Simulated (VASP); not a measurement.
## LaAs: single point with PBEsol

System: LaAs, a slab with vacuum.

```
La As
1.0
     4.90094    0.00000    0.00000
    -2.45047    4.24434    0.00000
     0.00000    0.00000   24.60000
La As
1 1
Direct
  0.33333 0.66667 0.33329
  0.66667 0.33333 0.33337
```

```
Program                : VASP 6.6.1
Task                   : single point
Functional             : PBEsol
Potentials or basis    : VASP PAW PBE potentials, release 64 (La, As)
Cutoff                 : 400 eV
k mesh                 : 6 × 6 × 1
Occupations            : fermi-dirac, width 0.02 eV
Spin                   : no spin polarisation
Dipole correction      : yes
Further INCAR settings : ALGO = Normal; EDIFF = 1e-06; NBANDS = 15; NELMDL = -8
```

| Quantity | Value |
| --- | --- |
| Band gap on the k mesh | 1.26 eV (least direct gap 1.53 eV) |

Levels at points of the mesh, in eV from the valence-band top:
| k point | band 5 | band 6 | band 7 | band 8 | band 9 | band 10 | band 11 | band 12 |
| --- | --- | --- | --- | --- | --- | --- | --- | --- |
| (0.00, 0.00, 0.00) | -9.02 | -1.43 | -1.43 | -0.47 | 1.26 | 2.17 | 2.27 | 2.27 |
| (0.50, 0.00, 0.00) | -8.38 | -1.35 | -0.90 | -0.15 | 1.91 | 2.16 | 2.25 | 2.25 |

Wall time 77 s on 1 thread of Intel Xeon 8481C (shared host), peak memory 0.43 GiB.

Caveat: spin-orbit coupling is left out, which moves the levels of the heavy elements.
